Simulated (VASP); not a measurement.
# Al72AgO108 (a cell with a defect) in VASP: a series of runs

Al72AgO108 (a cell with a defect) is run at these levels: PBE; tasks: single point.

Program: VASP 6.6.1. These are calculated values, not measurements. Logs are shortened: lines on timing, memory, paths and dates and some standing lists are left out, and cuts for length are marked.

## (1) The cell of the first run

The cell holds a defect, 181 atoms: a = 14.424 Å, b = 14.424 Å, c = 10.361 Å, α = 62.35°, β = 62.35°, γ = 60.00°.

## (2) Single point, PBE

File INCAR:

```
SYSTEM = Al72AgO108
  PREC = Accurate
  ENCUT = 520
  EDIFF = 1E-6
  ISMEAR = -1
  SIGMA = 0.01
  LREAL = Auto
  LASPH = .True.
  NELM = 80
  ALGO = Normal
  ISIF = 2
  LWAVE = .False.
  LCHARG = .False.
  GGA = PE
  NBANDS = 534
  NELECT = 874.0
  LUSENCCL = .False.
```

File KPOINTS:

```
Automatic mesh
0
Gamma
  1 1 1
  0 0 0
```

File POSCAR:

```
Al72AgO108
1.0
   -7.2118252900     12.4912478100      0.0000000000
  -14.4236505700      0.0000000000      0.0000000000
   -4.8078835200      2.7758328500      8.7484141900
Al O Ag
72 108 1
Direct
    0.1208590145      0.1147329756      0.4706494126
    0.0513025289      0.0473762099      0.2770146620
    0.2787493608      0.2856660496      0.2267105737
    0.2163177501      0.2156409027      0.0290173733
    0.1202023699      0.1157690837      0.9717214818
    0.0529551949      0.0450301703      0.7779739107
[... 173 lines left out ...]
    0.9162393996      0.8133152198      0.8759502961
    0.6142517134      0.3560434862     -0.0842018889
```

Potentials or basis: VASP PAW PBE potentials, release 64 (Al, O, Ag).

Launch:

```bash
> cat potpaw_PBE.64/Al/POTCAR potpaw_PBE.64/O/POTCAR potpaw_PBE.64/Ag/POTCAR > POTCAR
> mpirun -np 1 vasp_gam > vasp.out
```

OUTCAR:

```text
SYSTEM = Al72AgO108
   PREC = Accurate
   ENCUT = 520
   EDIFF = 1E-6
   ISMEAR = -1
   LREAL = Auto
   LASPH = .True.
   NELM = 80
   ISIF = 2
   GGA = PE
   NELECT = 874.0

 ion  position               nearest neighbor table
   1  0.121  0.115  0.471-  78 1.85  74 1.86  77 1.88  79 1.98 154 1.99 105 1.99   6 2.69  56 2.76
                            24 2.80   8 2.84  26 3.19   2 3.26  10 3.27
   2  0.051  0.047  0.277- 150 1.85 101 1.87  74 1.87  99 1.96 148 1.99  73 2.00   5 2.67  19 2.79
                            67 2.81  51 2.82  17 3.24  49 3.24   1 3.26
   3  0.279  0.286  0.227-  75 1.86 109 1.88  88 1.89  86 1.95  78 1.98 113 2.01   8 2.64  10 2.77
                            26 2.86  34 2.87  28 3.11   4 3.25  12 3.30
   4  0.216  0.216  0.029-  73 1.86  76 1.87  75 1.88 119 1.98  92 1.99  84 1.99   7 2.67  29 2.80
                             5 2.81  13 2.83  51 3.22   3 3.25  19 3.25
   5  0.120  0.116  0.972-  83 1.87  84 1.87  80 1.87  73 1.97  99 1.98 148 2.00   2 2.67  20 2.80
                             4 2.81  52 2.82  30 3.22   6 3.27  14 3.28
   6  0.053  0.045  0.778- 107 1.86 156 1.86  80 1.87 105 1.97 154 2.00  79 2.00   1 2.69  55 2.78
                            23 2.78  71 2.82  21 3.20  53 3.20   5 3.27
   7  0.284  0.283  0.723-  81 1.87 115 1.88  94 1.88  84 1.97 119 1.98  92 1.99   4 2.67  30 2.81
                            14 2.81  38 2.83   8 3.24  16 3.24  32 3.25
   8  0.219  0.214  0.529-  79 1.84  82 1.86  81 1.88 113 1.93  78 1.99  86 2.01   3 2.64  25 2.79
                             9 2.84   1 2.84  55 3.08  23 3.23   7 3.24
   9  0.116  0.450  0.475-  90 1.86  89 1.88  86 1.88 166 1.95  81 1.99  91 2.01  14 2.67  64 2.79
[... 77 lines left out ...]
  48  0.549  0.883  0.528- 139 1.87 141 1.87 142 1.87 138 1.99 110 2.00 173 2.00  43 2.68  25 2.80
                            65 2.81  41 2.81  39 3.23  23 3.24  47 3.25
  49  0.787  0.115  0.468- 146 1.85 150 1.88 149 1.89 151 1.90 177 2.01 118 2.02  54 2.71  72 2.81
                            56 2.83  32 2.85   2 3.24  50 3.24  58 3.27
  50  0.716  0.050  0.276- 146 1.87 173 1.87 114 1.87 171 1.99 112 2.01 145 2.02  53 2.70  27 2.81
                            43 2.81  67 2.82  49 3.24  25 3.25  65 3.26
  51  0.953  0.283  0.216-  73 1.86 160 1.87 147 1.88 158 1.97 150 1.99  77 2.00  56 2.65   2 2.82
                            10 2.83  58 2.84  52 3.22   4 3.22  60 3.26
  52  0.885  0.215  0.026- 148 1.86 147 1.87 145 1.89 156 1.97 164 1.98  83 2.02  55 2.70   5 2.82
                            53 2.82  61 2.85  51 3.22  67 3.24  27 3.31
  53  0.791  0.112  0.968- 155 1.82 152 1.86 156 1.90 171 1.94 145 2.02 112 2.04  50 2.70  68 2.77
                            52 2.82  28 3.09 181 3.12   6 3.20  54 3.25  62 3.34
  54  0.719  0.046  0.777- 179 1.85 152 1.86 120 1.94 118 1.98 177 1.98 151 2.03  49 2.71  31 2.75
                            71 2.80  47 2.81  69 3.22  53 3.25  29 3.30
  55  0.970  0.276  0.719-  79 1.79 166 1.87  83 1.90 153 1.94 156 2.00 164 2.05  62 2.53  52 2.70
                            14 2.76   6 2.78   8 3.08  64 3.35
  56  0.892  0.211  0.519- 154 1.86 153 1.88 151 1.89 150 1.95  77 1.95 158 2.02  51 2.65   1 2.76
                            49 2.83  57 2.92  31 3.18  62 3.22  71 3.24
  57  0.787  0.455  0.449- 161 1.82 158 1.83 162 1.83 130 1.98 163 2.13 153 2.16  62 2.52  40 2.83
                            64 2.91  56 2.92  58 3.15  10 3.17  66 3.19
  58  0.716  0.383  0.275- 149 1.87 158 1.88 126 1.88 157 1.98 147 1.99 124 2.01  61 2.67  27 2.79
                            35 2.84  51 2.84  57 3.15  49 3.27  33 3.28
  59  0.948  0.619  0.222-  85 1.86 172 1.86 159 1.87 162 1.96 170 1.98  89 2.01  64 2.66  66 2.80
                            18 2.82  10 2.85  12 3.14  68 3.22  60 3.25
  60  0.882  0.550  0.028- 159 1.88 160 1.88 157 1.88  95 1.97 168 1.98 176 1.99  63 2.67  13 2.81
                            69 2.81  61 2.82  59 3.25  35 3.26  51 3.26
  61  0.784  0.452  0.970- 168 1.87 167 1.87 164 1.89 147 1.99 157 1.99 124 2.01  58 2.67  60 2.82
                            52 2.85  36 2.89  70 3.24  14 3.26  62 3.32
  62  0.765  0.373  0.731- 153 1.72 163 1.81 164 1.82 155 2.02 130 2.13 181 2.16  57 2.52  55 2.53
                            31 3.04  39 3.10  64 3.16  56 3.22  61 3.32  53 3.34
  63  0.949  0.618  0.723- 178 1.87  91 1.87 165 1.87 176 1.99 168 1.99  95 1.99  60 2.67  14 2.80
                            22 2.81  70 2.82  72 3.23  16 3.24  64 3.24
  64  0.884  0.550  0.527- 165 1.86 163 1.88 166 1.89  89 1.95 170 1.99 162 2.01  59 2.66   9 2.79
[... 123 lines left out ...]
 179  0.686  0.917  0.875-  54 1.85  69 1.87  44 1.98  47 2.00
 180  0.916  0.813  0.876-  22 1.86  69 1.87  68 1.97  71 2.00
 181  0.614  0.356  0.916- 132 1.95 155 1.99  62 2.16 111 2.17 128 2.31  37 2.38  28 2.45 130 2.72
                            31 2.78  27 2.91  53 3.12  36 3.17  39 3.38

  LATTYP: Found a base centered monoclinic cell.
 ALAT       =    22.3331637557
 B/A-ratio  =     0.6458400040
 C/A-ratio  =     0.4639406111
 COS(beta)  =    -0.3285095199

  Lattice vectors:

 A1 = (  -2.4039417700,   9.7154149600,  -8.7484141900)
 A2 = (  -9.6157670500,  -2.7758328500,  -8.7484141900)
 A3 = (  -4.8078835200,   2.7758328500,   8.7484141900)

Analysis of symmetry for initial positions (statically):
=====================================================================
 Subroutine PRICEL returns:
 Original cell was already a primitive cell.

 Routine SETGRP: Setting up the symmetry group for a
[... 33 lines left out ...]
    -7.211825290 12.491247810  0.000000000     0.000000000  0.080056053 -0.025401429
   -14.423650570  0.000000000  0.000000000    -0.069330576 -0.040028027 -0.025401429
    -4.807883520  2.775832850  8.748414190     0.000000000  0.000000000  0.114306431

  length of vectors
    14.423650573 14.423650570 10.361261641     0.083989310  0.083989310  0.114306431

  position of ions in fractional coordinates (direct lattice)
     0.120859014  0.114732976  0.470649413
     0.051302529  0.047376210  0.277014662
     0.278749361  0.285666050  0.226710574
     0.216317750  0.215640903  0.029017373
     0.120202370  0.115769084  0.971721482
     0.052955195  0.045030170  0.777973911
[... 87 lines left out ...]
     0.315179680  0.415991759  0.629229353
     0.017083464  0.583464271  0.876392548
   k-points           NKPTS =      1   k-points in BZ     NKDIM =      1   number of bands    NBANDS=    534
   number of dos      NEDOS =    301   number of ions     NIONS =    181
   total plane-waves  NPLWV = 933120
   dimension x,y,z NGX =   108 NGY =  108 NGZ =   80
   dimension x,y,z NGXF=   216 NGYF=  216 NGZF=  160
   ions per type =              72 108   1
   NGX,Y,Z   is equivalent  to a cutoff of  12.45, 12.45, 12.84 a.u.
   NGXF,Y,Z  is equivalent  to a cutoff of  24.90, 24.90, 25.67 a.u.
 SYSTEM =  Al72AgO108
   PREC   = accura    normal or accurate (medium, high low for compatibility)
   ISTART =      0    job   : 0-new  1-cont  2-samecut
   ICHARG =      2    charge: 1-file 2-atom 10-const
   ISPIN  =      1    spin polarized calculation?
   LNONCOLLINEAR =      F non collinear calculations
   LSORBIT =      F    spin-orbit coupling
   LASPH  =      T    aspherical Exc in radial PAW
   ENCUT  =  520.0 eV  38.22 Ry    6.18 a.u.  26.82 26.82 19.27*2*pi/ulx,y,z
   NELM   =     80;   NELMIN=  2; NELMDL= -5     # of ELM steps
   EDIFF  = 0.1E-05   stopping-criterion for ELM
   LREAL  =      T    real-space projection
   EDIFFG = 0.1E-04   stopping-criterion for IOM
   NSW    =      0    number of steps for IOM
[... 5 lines left out ...]
   TEBEG  =    0.0;   TEEND  =   0.0 temperature during run
   PSTRESS=    0.0 pullay stress
   NELECT =     874.0000    total number of electrons
   NUPDOWN=      -1.0000    fix difference up-down
   EMIN   =  10.00;   EMAX   =-10.00  energy-range for DOS
   EFERMI =   0.00;   METHOD = LEGACY
   ISMEAR =    -1;   SIGMA  =   0.01  broadening in eV -4-tet -1-fermi 0-gaus
   EFERMI_NEDOS =   21; number of points for ismear=-14 and -15
   IALGO  =     38    algorithm
   IMIX   =      4    mixing-type and parameters
     AMIX     =   0.40;   BMIX     =  1.00
     AMIX_MAG =   1.60;   BMIX_MAG =  1.00
  volume/ion in A,a.u.               =       8.71        58.77
  Fermi-wavevector in a.u.,A,eV,Ry     =   1.344957  2.541601 24.611720  1.808910
  Thomas-Fermi vector in A             =   2.472909
   LORBIT       =      0    0 simple, 1 ext, 2 COOP (PROOUT), +10 PAW based schemes
   GGA     = PE    functional components
   LHFCALC =     F    Hartree Fock is set to
   AEXX    =    0.0000 exact exchange contribution
   IVDW    =     0    specifies the selected vdW correction
   LEPSILON=     F    determine dielectric tensor
   LRPA    =     F    only Hartree local field effects (RPA)
 non-spin polarized calculation
  energy-cutoff  :      520.00
  volume of cell :     1576.20
 maximum number of plane-waves:     21216
 NGX is ok and might be reduce to   108

 number of electron     874.0000045 magnetization

 Free energy of the ion-electron system (eV)
  ---------------------------------------------------
  ext. energy  EPLUGINS =         0.00000000
  ---------------------------------------------------
  free energy    TOTEN  =     -1347.42717810 eV

  energy without entropy =    -1347.42717810  energy(sigma->0) =    -1347.42717810

 E-fermi :   7.1657     XC(G=0): -11.5928

 val. band max:        6.8767498492   @ k =   0.0000   0.0000   0.0000
 cond. band min:      11.2291143252   @ k =   0.0000   0.0000   0.0000
 fundamental gap:      4.3523644760
 Fermi energy:         7.1656690326

 k-point     1 :       0.0000    0.0000    0.0000
  band No.  band energies     occupation
      1     -13.1388      2.00000
      2     -12.6814      2.00000
      3     -12.6263      2.00000
      4     -12.6017      2.00000
      5     -12.5679      2.00000
      6     -12.4860      2.00000
[... 441 lines left out ...]
    448      14.3065      0.00000
    449      14.3537      0.00000
 [bands above 449 left out]

------------------------ aborting loop because EDIFF is reached ----------------------------------------

  FORCE on cell =-STRESS in cart. coord.  units (eV):
  Direction    XX          YY          ZZ          XY          YZ          ZX
  --------------------------------------------------------------------------------------
  -------------------------------------------------------------------------------------
  Total       18.2639245     30.0079893     21.2359479      7.0824462    -14.3123918     -0.7098257
  in kB       18.5649735     30.5026187     21.5859855      7.1991880    -14.5483066     -0.7215259
  external PRESSURE =      23.5511925 kB  Pullay stress =       0.0000000 kB

 VOLUME and BASIS-vectors are now :
 -----------------------------------------------------------------------------
  energy-cutoff  :      520.00
  volume of cell :     1576.20
      direct lattice vectors                 reciprocal lattice vectors
    -7.211825290 12.491247810  0.000000000     0.000000000  0.080056053 -0.025401429
   -14.423650570  0.000000000  0.000000000    -0.069330576 -0.040028027 -0.025401429
    -4.807883520  2.775832850  8.748414190     0.000000000  0.000000000  0.114306431

 POSITION                                       TOTAL-FORCE (eV/Angst)
 -----------------------------------------------------------------------------------
     -4.78931      2.81612      4.11744        -0.006978     -0.017878     -0.006127
     -2.38518      1.40978      2.42344        -0.000309     -0.008026      0.007885
     -7.22064      4.11124      1.98336        -0.001924     -0.013010     -0.000918
     -4.80989      2.78263      0.25386        -0.002289     -0.006937      0.009556
     -7.20861      4.19881      8.50102         0.000481     -0.007791     -0.009055
     -4.77181      2.82100      6.80604        -0.005075     -0.003426     -0.001720
[... 173 lines left out ...]
    -22.55020     13.87647      7.66318         0.010091     -0.005441     -0.002435
    -13.96837     10.21487      8.01178        -0.367533      1.157979      1.468257
 -----------------------------------------------------------------------------------
    total drift:                                0.036312     -0.038167     -0.007670

  FREE ENERGIE OF THE ION-ELECTRON SYSTEM (eV)
  ---------------------------------------------------
  free  energy   TOTEN  =     -1347.4271780986 eV

  energy  without entropy=    -1347.4271780986  energy(sigma->0) =    -1347.42717810
```

Run time: 4.5 min. Hardware: 1 × NVIDIA H100 80GB with 1 thread of AMD EPYC 7R13 (Zen 3), shared host; peak memory 2.2 GiB.

Results:

```yaml
Free_energy: -1347.4272 eV
Largest_force: 1.906 eV/Å
```

Caveat: the k points lie up to 0.72 Å⁻¹ apart; the cell carries a net charge on a neutralising background, which shifts energy and pressure; the cell is charged against a uniform background, so pressure and absolute levels hang on convention.

(Continued in part 2 of 2.)
